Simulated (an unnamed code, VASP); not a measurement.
KMgF3 in VASP and in the unnamed code

```
K Mg F
1.0
     4.11899    0.77927    0.77927
     0.77927    4.11899    0.77927
     0.77927    0.77927    4.11899
K Mg F
1 1 3
Direct
  0.50000 0.50000 0.50000
  0.00000 0.00000 0.00000
  0.50000 0.00000 0.00000
  0.00000 0.50000 0.00000
  0.00000 0.00000 0.50000
```

Alike in both runs: task single point; functional PBEsol; k mesh 6 × 6 × 6; occupations gaussian, width 0.05 eV; no spin polarisation.

```csv
,VASP,unnamed code
version,VASP 6.6.1,unnamed code
potentials or method,"VASP PAW PBE potentials, release 64 (K_sv, Mg, F)","scalar-relativistic, plane waves, PAW"
plane-wave cutoff (eV),600,420
valence electrons in the cell,32,40
```

The unnamed code gave:

| Item | Value |
| --- | --- |
| gap on the k mesh at the Fermi level (eV) | 3.05 |
| least direct gap on the mesh (eV) | 3.06 |
| pressure (GPa) | 10.9 |
| traceless stress, the component that is largest in VASP (GPa) | -19.83 |

Estimate VASP's values.

gap on the k mesh at the Fermi level (eV): 3.02; least direct gap on the mesh (eV): 3.03; pressure (GPa): 10.8; traceless stress, the component that is largest in VASP (GPa): -20.18.

VASP's potentials were made for PBE, not for PBEsol. VASP's potentials hold 32 valence electrons a cell and the unnamed code's 40, so a difference there can come from the potentials and not from the codes.

How long it took:

- unnamed code: 4 s of wall time on 1 thread of an Arm Neoverse V1, started by `dft run input.yaml --threads 1 --pin off --max-ram 2560MiB --backend cpu --events-out ev --progress --plain --runs-dir out`.

Each time is that of a single run on a host shared with other jobs, which can slow it. A run may also have computed things that aren't shown. The unnamed code was a development build. These times show the scale of the cost.
